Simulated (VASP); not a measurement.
TaSb: single point with r2SCAN

The system is TaSb.

```
CELL_PARAMETERS angstrom
0.00000 3.19521 3.19521
3.19521 0.00000 3.19521
3.19521 3.19521 0.00000
ATOMIC_POSITIONS crystal
Ta 0.00000 0.00000 0.00000
Sb 0.25000 0.25000 0.25000
```

* Program: VASP 6.6.1
* Task: single point
* Functional: r2SCAN
* Potentials or basis: VASP PAW PBE potentials, release 64 (Ta_pv, Sb)
* Cutoff: 520 eV
* k mesh: 10 × 10 × 10
* Occupations: gaussian, width 0.05 eV
* Spin: no spin polarisation
* Dipole correction: no
* Further INCAR settings: ALGO = Normal; EDIFF = 1e-06; NBANDS = 15

```
Pressure               : -4.5 GPa
Band gap on the k mesh : zero (bands 8 and 9 overlap by 0.34 eV)
```

Levels at points of the mesh, in eV from the Fermi level:
| k point | band 5 | band 6 | band 7 | band 8 | band 9 | band 10 | band 11 | band 12 |
| --- | --- | --- | --- | --- | --- | --- | --- | --- |
| (0.00, 0.00, 0.00) | -3.09 | -3.09 | -3.09 | 0.13 | 0.13 | 2.43 | 5.23 | 5.23 |
| (0.50, 0.00, 0.00) | -4.56 | -2.77 | -2.77 | 0.12 | 0.35 | 0.35 | 2.68 | 2.68 |
| (0.50, 0.50, 0.00) | -4.87 | -2.23 | -2.23 | -0.88 | -0.10 | 0.66 | 1.03 | 1.03 |

It took 2.3 min on 1 thread of Intel(R) Xeon(R) Platinum 8259CL CPU @ 2.50GHz (Skylake/Cascade Lake), on a shared host, peak memory 0.24 GiB.

Caveat: the cell stands under tension; the PAW data sets were made with another functional, which shifts forces and pressure a little; spin-orbit coupling is left out, which moves the levels of the heavy elements.
